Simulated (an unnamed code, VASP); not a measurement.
Cl: VASP beside the unnamed code

File INCAR:

```
SYSTEM = Cl
ALGO = Normal
EDIFF = 1E-7
ENCUT = 520
GGA = PE
ISIF = 2
ISMEAR = -1
LASPH = .TRUE.
LCHARG = .FALSE.
LREAL = .FALSE.
LWAVE = .FALSE.
NBANDS = 14
NELM = 60
PREC = Accurate
SIGMA = 0.08
```

KPOINTS

```
k-points
0
G
  16 16 16
  0 0 0
```

POSCAR

```
Cl
1.0
   -2.5404915600      2.5404915600      1.6490679255
    2.5404915600     -2.5404915600      1.6490679255
    2.5404915600      2.5404915600     -1.6490679255
Cl
2
Direct
   -0.3750000000     -0.1250000000     -0.2500000000
    0.3750000000      0.1250000000      0.2500000000
```

Input for the unnamed code:

```yaml
crystal:
  lattice:
    - [-2.54049156, 2.54049156, 1.6490679255]
    - [2.54049156, -2.54049156, 1.6490679255]
    - [2.54049156, 2.54049156, -1.6490679255]
  atoms:
    - { symbol: Cl, position: [-0.375, -0.125, -0.25] }
    - { symbol: Cl, position: [0.375, 0.125, 0.25] }
kpoints:
  mp_grid: { grid: [16, 16, 16] }
scf:
  occupations: { method: fermi_dirac, width: 0.08 }
hamiltonian:
  xc: pbe
  pseudopotentials: { kind: all_electron, lapw: { basis_error: 0.001 } }
output:
  forces: true
  stress: true
  eigenvalues: true
  populations: true
```

Change from the starting cell: volume scaled by 0.85, LAPW.

Alike in both runs: task single point; functional PBE; k mesh 16 × 16 × 16; occupations fermi-dirac, width 0.08 eV; no spin polarisation.

|  | VASP | unnamed code |
| --- | --- | --- |
| version | VASP 6.6.1 | unnamed code |
| potentials or method | VASP PAW PBE potentials, release 64 (Cl), cutoff 520 eV | all-electron LAPW, scalar-relativistic |

|  | VASP | unnamed code | unnamed code less VASP |
| --- | --- | --- | --- |
| pressure (GPa) | 5.3 | 5.4 | +0.13 |

The unnamed code ran all-electron here, and VASP with PAW potentials.

Cost of the runs:

- unnamed code: 43 s of wall time on 1 thread of an Arm Neoverse V1, started by `dft run input.yaml --threads 1 --pin off --max-ram 2048MiB --backend cpu --events-out ev --progress --plain --runs-dir out`.

Each run was timed once on a host shared with other jobs, which can slow it. A run may also have computed things that aren't shown. The unnamed code was a development build.
